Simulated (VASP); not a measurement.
# Al3Au in VASP: further runs

Al3Au is run at these levels: PBEsol, PBE; tasks: single point.

All numbers are computed with VASP 6.6.1; they aren't measurements. Logs are shortened: lines on timing, memory, paths and dates and some standing lists are left out, and cuts for length are marked.

**1. The cell of the first run**

The typed cell holds 4 atoms: a = 4.966 Å, b = 4.966 Å, c = 4.966 Å, α = 131.86°, β = 131.86°, γ = 70.45°.

**2. Single point, PBEsol (atoms moved at random)**

File INCAR:

```
SYSTEM = Al3Au
  ALGO = Fast
  EDIFF = 1E-6
  ENCUT = 520
  GGA = PS
  ISIF = 2
  ISMEAR = -1
  LASPH = .TRUE.
  LCHARG = .TRUE.
  LELF = .TRUE.
  LREAL = .FALSE.
  LVHAR = .TRUE.
  LWAVE = .FALSE.
  NBANDS = 18
  NELM = 80
  PREC = Accurate
  SIGMA = 0.05
```

File KPOINTS:

```
k-points
0
G
  9 9 9
  0 0 0
```

File POSCAR:

```
Al3Au
1.0
   -2.0253330000      2.0253330000      4.0566000000
    2.0253330000     -2.0253330000      4.0566000000
    2.0253330000      2.0253330000     -4.0566000000
Au Al
1 3
Direct
    0.0070780000     -0.0048260000      0.0021410000
    0.5089980000      0.5075990000     -0.0002510000
    0.2526120000      0.7598880000      0.4943870000
    0.7382920000      0.2419320000      0.4866300000
```

Potentials or basis: VASP PAW PBE potentials, release 64 (Au, Al).

Run with:

```bash
> cat potpaw_PBE.64/Au/POTCAR potpaw_PBE.64/Al/POTCAR > POTCAR
> mpirun -np 1 vasp_std > vasp.out
```

OUTCAR:

```text
SYSTEM = Al3Au
   EDIFF = 1E-6
   ENCUT = 520
   GGA = PS
   ISIF = 2
   ISMEAR = -1
   LASPH = .TRUE.
   LREAL = .FALSE.
   NELM = 80
   PREC = Accurate

 ion  position               nearest neighbor table
   1  0.007  0.995  0.002-   3 2.78   4 2.80   2 2.83   3 2.85   2 2.86   2 2.87   4 2.89   4 2.89
                             4 2.89   2 2.90   3 2.90   3 2.94
   2  0.509  0.508  1.000-   4 2.79   4 2.81   1 2.83   3 2.85   3 2.86   1 2.86   3 2.87   1 2.87
                             3 2.89   1 2.90   4 2.91   4 2.96
   3  0.253  0.760  0.494-   1 2.78   4 2.84   2 2.85   1 2.85   4 2.86   2 2.86   2 2.87   4 2.88
                             4 2.89   2 2.89   1 2.90   1 2.94
   4  0.738  0.242  0.487-   2 2.79   1 2.80   2 2.81   3 2.84   3 2.86   3 2.88   1 2.89   1 2.89
                             3 2.89   1 2.89   2 2.91   2 2.96

  LATTYP: Found a body centered tetragonal cell.
 ALAT       =     4.0506660000
 C/A-ratio  =     2.0029298886

  Lattice vectors:

 A1 = (  -2.0253330000,   2.0253330000,   4.0566000000)
 A2 = (   2.0253330000,  -2.0253330000,   4.0566000000)
 A3 = (   2.0253330000,   2.0253330000,  -4.0566000000)

Analysis of symmetry for initial positions (statically):
=====================================================================
 Subroutine PRICEL returns:
 Original cell was already a primitive cell.

 Routine SETGRP: Setting up the symmetry group for a
 body centered tetragonal supercell.

 Subroutine GETGRP returns: Found  1 space group operations
 (whereof  1 operations were pure point group operations)
 out of a pool of 16 trial point group operations.

The static configuration has the point symmetry C_1 .

Analysis of symmetry for dynamics (positions and initial velocities):
=====================================================================
 Subroutine PRICEL returns:
 Original cell was already a primitive cell.

 Routine SETGRP: Setting up the symmetry group for a
 body centered tetragonal supercell.

 Subroutine GETGRP returns: Found  1 space group operations
 (whereof  1 operations were pure point group operations)
 out of a pool of 16 trial point group operations.

The dynamic configuration has the point symmetry C_1 .

 Subroutine INISYM returns: Found  1 space group operations
 (whereof  1 operations are pure point group operations),
 and found     1 'primitive' translations

----------------------------------------------------------------------------------------

                                     Primitive cell

  volume of cell :      66.5603

  direct lattice vectors                    reciprocal lattice vectors
    -2.025333000  2.025333000  4.056600000     0.000000000  0.246872983  0.123255929
     2.025333000 -2.025333000  4.056600000     0.246872983  0.000000000  0.123255929
     2.025333000  2.025333000 -4.056600000     0.246872983  0.246872983  0.000000000

  length of vectors
     4.965878682  4.965878682  4.965878682     0.275931683  0.275931683  0.349131121

  position of ions in fractional coordinates (direct lattice)
     0.007078000  0.995174000  0.002141000
     0.508998000  0.507599000  0.999749000
     0.252612000  0.759888000  0.494387000
     0.738292000  0.241932000  0.486630000

  ion indices of the primitive-cell ions
   primitive index   ion index
                 1           1
                 2           2
                 3           3
                 4           4

----------------------------------------------------------------------------------------

 KPOINTS: k-points

Automatic generation of k-mesh.
 Grid dimensions read from file:
 generate k-points for:    9    9    9

 Generating k-lattice:

  Cartesian coordinates                     Fractional coordinates (reciprocal lattice)
     0.000000000  0.027430331  0.013695103     0.111111111 -0.000000000  0.000000000
     0.027430331  0.000000000  0.013695103    -0.000000000  0.111111111  0.000000000
     0.027430331  0.027430331  0.000000000     0.000000000  0.000000000  0.111111111

  Length of vectors
     0.030659076  0.030659076  0.038792347

  Shift w.r.t. Gamma in fractional coordinates (k-lattice)
     0.000000000  0.000000000  0.000000000

 Subroutine IBZKPT returns following result:
 ===========================================

 Found    365 irreducible k-points:

 Following reciprocal coordinates:
            Coordinates               Weight
  0.000000  0.000000  0.000000      1.000000
  0.111111 -0.000000  0.000000      2.000000
 -0.000000  0.111111  0.000000      2.000000
 -0.000000  0.111111 -0.111111      2.000000
  0.111111 -0.000000 -0.111111      2.000000
  0.222222 -0.000000  0.000000      2.000000
[... 16 lines left out ...]
  0.000000  0.333333 -0.111111      2.000000
  0.111111  0.222222 -0.333333      2.000000
 [... further k-points ...]
   k-points           NKPTS =    365   k-points in BZ     NKDIM =    365   number of bands    NBANDS=     18
   number of dos      NEDOS =    301   number of ions     NIONS =      4
   total plane-waves  NPLWV =  64000
   dimension x,y,z NGX =    40 NGY =   40 NGZ =   40
   dimension x,y,z NGXF=    80 NGYF=   80 NGZF=   80
   ions per type =               1   3
   NGX,Y,Z   is equivalent  to a cutoff of  13.39, 13.39, 13.39 a.u.
   NGXF,Y,Z  is equivalent  to a cutoff of  26.78, 26.78, 26.78 a.u.
 SYSTEM =  Al3Au
   PREC   = accura    normal or accurate (medium, high low for compatibility)
   ISTART =      0    job   : 0-new  1-cont  2-samecut
   ICHARG =      2    charge: 1-file 2-atom 10-const
   ISPIN  =      1    spin polarized calculation?
   LNONCOLLINEAR =      F non collinear calculations
   LSORBIT =      F    spin-orbit coupling
   LASPH  =      T    aspherical Exc in radial PAW
   ENCUT  =  520.0 eV  38.22 Ry    6.18 a.u.   9.23  9.23  9.23*2*pi/ulx,y,z
   NELM   =     80;   NELMIN=  2; NELMDL= -5     # of ELM steps
   EDIFF  = 0.1E-05   stopping-criterion for ELM
   LREAL  =      F    real-space projection
   EDIFFG = 0.1E-04   stopping-criterion for IOM
   NSW    =      0    number of steps for IOM
   IBRION =     -1    ionic relax: 0-MD 1-quasi-New 2-CG
   NFREE  =      0    steps in history (QN), initial steepest desc. (CG)
   ISIF   =      2    stress and relaxation
   ISYM   =      2    0-nonsym 1-usesym 2-fastsym
   POTIM  = 0.5000    time-step for ionic-motion
   TEBEG  =    0.0;   TEEND  =   0.0 temperature during run
   PSTRESS=    0.0 pullay stress
   NELECT =      20.0000    total number of electrons
   NUPDOWN=      -1.0000    fix difference up-down
   EMIN   =  10.00;   EMAX   =-10.00  energy-range for DOS
   EFERMI =   0.00;   METHOD = LEGACY
   ISMEAR =    -1;   SIGMA  =   0.05  broadening in eV -4-tet -1-fermi 0-gaus
   EFERMI_NEDOS =   21; number of points for ismear=-14 and -15
   IALGO  =     68    algorithm
   IMIX   =      4    mixing-type and parameters
     AMIX     =   0.40;   BMIX     =  1.00
     AMIX_MAG =   1.60;   BMIX_MAG =  1.00
  volume/ion in A,a.u.               =      16.64       112.29
  Fermi-wavevector in a.u.,A,eV,Ry     =   1.096511  2.072106 16.358791  1.202337
  Thomas-Fermi vector in A             =   2.232855
   LORBIT       =      0    0 simple, 1 ext, 2 COOP (PROOUT), +10 PAW based schemes
   GGA     = PS    functional components
   LHFCALC =     F    Hartree Fock is set to
   AEXX    =    0.0000 exact exchange contribution
   IVDW    =     0    specifies the selected vdW correction
   LEPSILON=     F    determine dielectric tensor
   LRPA    =     F    only Hartree local field effects (RPA)
 non-spin polarized calculation
 RMM-DIIS sequential band-by-band and
  energy-cutoff  :      520.00
  volume of cell :       66.56
 maximum number of plane-waves:      1808
 NGX is ok and might be reduce to    40
   NGX = 19   NGY = 19   NGZ = 19

 number of electron      20.0000001 magnetization

 Free energy of the ion-electron system (eV)
  ---------------------------------------------------
  ext. energy  EPLUGINS =         0.00000000
  ---------------------------------------------------
  free energy    TOTEN  =       -16.72251339 eV

  energy without entropy =      -16.71115721  energy(sigma->0) =      -16.71683530

 E-fermi :   8.6998     XC(G=0): -10.9268

 val. band max:        8.6916963190   @ k =  -0.1111  -0.3333   0.3333
 cond. band min:       8.7040448635   @ k =  -0.1111   0.4444   0.0000
 fundamental gap:      0.0123485445
 Fermi energy:         8.6997886352

 k-point     1 :       0.0000    0.0000    0.0000
  band No.  band energies     occupation
      1      -2.5305      2.00000
      2       2.6071      2.00000
      3       2.7157      2.00000
      4       2.8530      2.00000
      5       2.9488      2.00000
      6       3.4038      2.00000
[... 10 lines left out ...]
     17      14.9151      0.00000
     18      15.0504      0.00000

 k-point     2 :       0.1111   -0.0000    0.0000
  band No.  band energies     occupation
      1      -2.3807      2.00000
      2       2.6103      2.00000
      3       2.6873      2.00000
      4       2.7800      2.00000
      5       2.9832      2.00000
      6       3.3430      2.00000
[... 10 lines left out ...]
     17      13.8164      0.00000
     18      14.4687      0.00000

 k-point     3 :      -0.0000    0.1111    0.0000
  band No.  band energies     occupation
      1      -2.3827      2.00000
      2       2.5969      2.00000
      3       2.7011      2.00000
      4       2.8719      2.00000
      5       2.8861      2.00000
      6       3.3477      2.00000
[... 10 lines left out ...]
     17      13.7369      0.00000
     18      14.6008      0.00000

 k-point     4 :      -0.0000    0.1111   -0.1111
  band No.  band energies     occupation
      1      -2.3809      2.00000
      2       2.6075      2.00000
      3       2.6849      2.00000
      4       2.7853      2.00000
      5       2.9823      2.00000
      6       3.3437      2.00000
[... 375 lines left out ...]
      4       2.9056      2.00000
      5       3.0428      2.00000
      6       3.2055      2.00000
[... 10 lines left out ...]
     17      15.1027      0.00000
     18      15.8117      0.00000

 k-point    23 :       0.0000    0.3333   -0.1111
  band No.  band energies     occupation
      1      -1.6838      2.00000
      2       2.2902      2.00000
      3       2.4942      2.00000
      4       2.8738      2.00000
      5       3.0818      2.00000
      6       3.1953      2.00000
[... 10 lines left out ...]
     17      14.9804      0.00000
     18      15.8820      0.00000

 k-point    24 :       0.1111    0.2222   -0.3333
  band No.  band energies     occupation
      1      -1.6772      2.00000
      2       2.2035      2.00000
      3       2.6019      2.00000
      4       2.9132      2.00000
      5       3.0392      2.00000
      6       3.1969      2.00000
[... 10 lines left out ...]
     17      15.0833      0.00000
     18      15.8113      0.00000

 [... further k-points ...]
[... 5 lines left out ...]
  --------------------------------------------------------------------------------------
  -------------------------------------------------------------------------------------
  Total       -0.8494477     -1.1226359     -1.1159636     -0.0005511      0.0037385      0.0188948
  in kB      -20.4471223    -27.0230553    -26.8624455     -0.0132646      0.0899894      0.4548186
  external PRESSURE =     -24.7775410 kB  Pullay stress =       0.0000000 kB

 VOLUME and BASIS-vectors are now :
 -----------------------------------------------------------------------------
  energy-cutoff  :      520.00
  volume of cell :       66.56
      direct lattice vectors                 reciprocal lattice vectors
    -2.025333000  2.025333000  4.056600000     0.000000000  0.246872983  0.123255929
     2.025333000 -2.025333000  4.056600000     0.246872983  0.000000000  0.123255929
     2.025333000  2.025333000 -4.056600000     0.246872983  0.246872983  0.000000000

 POSITION                                       TOTAL-FORCE (eV/Angst)
 -----------------------------------------------------------------------------------
      2.00556     -1.99689      4.05705         0.020222     -0.055241      0.055202
      2.02199      2.02766      0.06835        -0.046320     -0.008520     -0.233023
      2.02870     -0.02610      2.10178        -0.061457      0.014966     -0.081089
     -0.01971      1.99088      2.00231         0.087555      0.048796      0.258910
 -----------------------------------------------------------------------------------
    total drift:                                0.000041     -0.000239      0.000050

  FREE ENERGIE OF THE ION-ELECTRON SYSTEM (eV)
  ---------------------------------------------------
  free  energy   TOTEN  =       -16.7225133938 eV

  energy  without entropy=      -16.7111572138  energy(sigma->0) =      -16.71683530
```

Wall time 8.7 min (1 thread of Intel Xeon Platinum 8375C at 2.90GHz (Ice Lake), shared host); peak memory 0.53 GiB.

Results:

- Free energy: -16.7225 eV
- Pressure: -2.5 GPa
- Largest force: 0.278 eV/Å
- Band gap on the k mesh: zero (band 10 reaches 10.32 eV, above the bottom of band 11 at 7.16 eV)

Forces on the atoms (eV/Å):
```
Au   0.020 -0.055  0.055
Al  -0.046 -0.009 -0.233
Al  -0.061  0.015 -0.081
Al   0.088  0.049  0.259
```

Stress tensor (GPa, compression positive):
```
-2.04  0.00  0.05
 0.00 -2.70  0.01
 0.05  0.01 -2.69
```

Levels at points of the mesh, in eV from the Fermi level:
```csv
k point,band 7,band 8,band 9,band 10,band 11,band 12,band 13,band 14
"(0.00, 0.00, 0.00)",-2.61,-0.02,0.06,0.34,0.68,0.77,0.83,1.00
```

Caveat: the cell differs from its parent crystal (atoms moved at random); the PAW data sets were made with another functional, which shifts forces and pressure a little; spin-orbit coupling is left out, which moves the levels of the heavy elements.

(Part 1 of 2 ends here.)
